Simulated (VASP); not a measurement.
DyMgF:

```xyz
6
Lattice="4.0247 0.0000 0.0000 0.0000 4.0247 0.0000 0.0000 0.0000 6.6505" Properties=species:S:1:pos:R:3 pbc="T T T"
Dy    0.0000    2.0123    2.1947
Dy    2.0123    0.0000    4.4559
Mg    0.0000    2.0123    5.5199
Mg    2.0123    0.0000    1.1306
F     0.0000    0.0000    0.0000
F     2.0123    2.0123    0.0000
```

The cell was generated, and may not be a known phase.

```yaml
Program: VASP 6.6.1
Task: relaxation of cell and atoms
Functional: PBE
Potentials_or_basis: VASP PAW PBE potentials, release 64 (Dy_3, Mg, F), 4f in core
Cutoff: 600 eV
k_mesh: 4 × 4 × 3
Occupations: gaussian, width 0.2 eV
Spin: no spin polarisation
```

At the start: pressure 7.0 GPa; volume 17.95 Å³/atom.

Question: Where does the relaxation end?

Answer: Over 26 steps the energy falls by 397.3 meV/atom and the volume is 19.98 Å³/atom (+11.3 %); space group P4/nmm (No. 129, to 0.1 Å) before and after.

Step by step:
| step | energy change (eV) | largest force (eV/Å) | pressure (GPa) | volume (Å³) |
| --- | --- | --- | --- | --- |
| 1 | 0.0000 | 2.8166 | 7.03 | 107.72 |
| 2 | -0.8266 | 1.5993 | -0.49 | 120.48 |
| 3 | -0.9197 | 1.1298 | -2.75 | 126.69 |
| 4 | -1.2713 | 0.7657 | -1.70 | 123.28 |
| 5 | -1.6813 | 0.9036 | 1.07 | 116.66 |
| 6 | -1.7219 | 0.9183 | 2.62 | 113.56 |
| 7 | -1.9117 | 0.6959 | 1.88 | 115.54 |
| 8 | -1.9195 | 0.7706 | 1.79 | 116.11 |
| 9 | -2.0048 | 0.5679 | 0.14 | 119.65 |
| 10 | -2.0356 | 0.3475 | -1.34 | 123.37 |
| 11 | -2.0930 | 0.2017 | -0.62 | 121.68 |
| 12 | -2.1264 | 0.0950 | 0.74 | 119.02 |
| 13 | -2.1620 | 0.0753 | 0.25 | 120.54 |
| 14 | -2.2658 | 0.1247 | -1.38 | 124.78 |
| 15 | -2.0945 | 0.4399 | -5.82 | 131.90 |
| 16 | -2.2897 | 0.0962 | -1.92 | 126.07 |
| 17 | -2.2976 | 0.1539 | -2.58 | 127.28 |
| 18 | -2.3068 | 0.1610 | -2.62 | 127.19 |
| 19 | -2.3188 | 0.1816 | -2.73 | 126.97 |
| 20 | -2.3205 | 0.1932 | -2.78 | 126.85 |
| 21 | -2.3391 | 0.1702 | -2.29 | 125.71 |
| 22 | -2.3714 | 0.1908 | -0.73 | 122.44 |
| 23 | -2.3753 | 0.2515 | 0.10 | 120.86 |
| 24 | -2.3777 | 0.2201 | 0.09 | 120.76 |
| 25 | -2.3830 | 0.1235 | 0.07 | 120.47 |
| 26 | -2.3839 | 0.0774 | 0.03 | 119.87 |

Final structure:
```yaml
crystal:
  lattice:
    - [3.59413, 0.00000, 0.00000]
    - [0.00000, 3.59413, 0.00000]
    - [0.00000, 0.00000, 9.27930]
  atoms:
    - { symbol: Dy, position: [0.00000, 0.50000, 0.37939] }
    - { symbol: Dy, position: [0.50000, 0.00000, 0.62061] }
    - { symbol: Mg, position: [0.00000, 0.50000, 0.87744] }
    - { symbol: Mg, position: [0.50000, 0.00000, 0.12256] }
    - { symbol: F, position: [0.00000, 0.00000, 0.00000] }
    - { symbol: F, position: [0.50000, 0.50000, 0.00000] }
```

Caveat: the k points lie up to 0.44 Å⁻¹ apart in the final cell; a cell axis changed by over 15 % at a fixed basis, so the end point is rough; the run has no spin polarisation; the relaxation stopped at a loose force limit of 0.08 eV/Å, so its end isn't a converged minimum.

Time and hardware: the PBE cell relaxation behind this (6 atoms in its input) took 9.6 min of wall time on one MPI rank of Intel Xeon Platinum 8488C (Sapphire Rapids). The command was `mpirun -np 1 vasp_std > vasp.out`. The host was shared, so the time is rough.
